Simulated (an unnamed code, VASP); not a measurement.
# Mg2Be in VASP and in the unnamed code

```
Mg Be
1.0
     5.29156    0.00000    0.00000
     0.00000    5.29156    0.00000
     0.00000    0.00000    3.40830
Mg Be
4 2
Direct
  0.30600 0.30600 0.00000
  0.19400 0.80600 0.50000
  0.69400 0.69400 0.00000
  0.80600 0.19400 0.50000
  0.00000 0.00000 0.00000
  0.50000 0.50000 0.50000
```

Alike in both runs: task single point; functional PBE; k mesh 4 × 4 × 6; occupations gaussian, width 0.1 eV; no spin polarisation.

|  | VASP | unnamed code |
| --- | --- | --- |
| version | VASP 6.6.1 | unnamed code |
| potentials or method | VASP PAW PBE potentials, release 64 (Mg, Be) | scalar-relativistic, plane waves, PAW |
| plane-wave cutoff (eV) | 520 | 420 |
| valence electrons in the cell | 12 | 44 |

VASP gave:

- gap on the k mesh at the Fermi level (eV): none
- pressure (GPa): 20.5
- traceless stress, the component that is largest in VASP (GPa): 0.60
- rms of the force components (eV/Å): 0.446

Question: Estimate the unnamed code's values.

Answer: gap on the k mesh at the Fermi level (eV): none; pressure (GPa): 20.4; traceless stress, the component that is largest in VASP (GPa): 0.57; rms of the force components (eV/Å): 0.442.

Atom by atom the forces differ by 0.003 eV/Å (rms over components). A gap of «none» marks a metal or a gap that the smearing closes. The functional is the same, so the differences come from potentials, cutoffs and numerics. VASP's potentials hold 12 valence electrons a cell and the unnamed code's 44, so a difference there can come from the potentials and not from the codes.

How long it took:

|  | VASP | unnamed code |
| --- | --- | --- |
| wall time | not given | 2.7 s |
| run on | 1 core | 1 thread |
| processor | Intel Xeon 8259CL | Arm Neoverse V2 |
| launch command | `mpirun -np 1 vasp_std > vasp.out` | `dft run input.yaml --threads 1 --pin off --max-ram 2560MiB --backend cpu --events-out ev --progress --plain --runs-dir out` |

Each time is that of a single run on a shared host, so it is rough. A time includes anything else that the run computed. The unnamed code was a development build.
